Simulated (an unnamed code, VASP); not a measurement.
**SnO2: VASP beside the unnamed code**

```
CELL_PARAMETERS angstrom
4.76022 0.00000 0.01785
0.00000 4.76022 0.00000
0.01200 0.00000 3.20057
ATOMIC_POSITIONS crystal
Sn 0.00000 0.00000 0.00000
Sn 0.50000 0.50000 0.50000
O 0.30589 0.30589 0.00000
O 0.19411 0.80589 0.50000
O 0.69411 0.69411 0.00000
O 0.80589 0.19411 0.50000
```

Change from the starting cell: strain +0.0075 x Voigt [0, 0, 0, 0, 1, 0], atoms carried along.

Alike in both runs: task single point; functional r2SCAN; k mesh 6 × 6 × 8; occupations gaussian, width 0.05 eV; no spin polarisation.

|  | VASP | unnamed code |
| --- | --- | --- |
| version | VASP 6.6.1 | unnamed code |
| potentials or method | VASP PAW PBE potentials, release 64 (Sn_d, O) | scalar-relativistic, plane waves, PAW |
| plane-wave cutoff (eV) | 520 | 500 |
| valence electrons in the cell | 52 | 52 |

The unnamed code gave:

```
gap on the k mesh at the Fermi level (eV)                     : 1.77
least direct gap on the mesh (eV)                             : 1.77
pressure (GPa)                                                : 0.0
traceless stress, the component that is largest in VASP (GPa) : -0.88
rms of the force components (eV/Å)                            : 0.018
```

Problem. What did VASP give for the same quantities?

Solution. gap on the k mesh at the Fermi level (eV): 1.79; least direct gap on the mesh (eV): 1.79; pressure (GPa): 1.1; traceless stress, the component that is largest in VASP (GPa): -0.91; rms of the force components (eV/Å): 0.023.

VASP's potentials were made for PBE, not for r2SCAN. Atom by atom the forces differ by 0.013 eV/Å (rms over components).

Cost of the runs:

- unnamed code: 34 s of wall time on 1 thread of an Arm Neoverse V1, started by `dft run input.yaml --threads 1 --pin off --max-ram 2560MiB --backend cpu --events-out ev --progress --plain --runs-dir out`.

Each run was timed once on a shared host, so it is rough. A run may also have computed things that aren't shown. The unnamed code was a development build. These times show the scale of the cost.
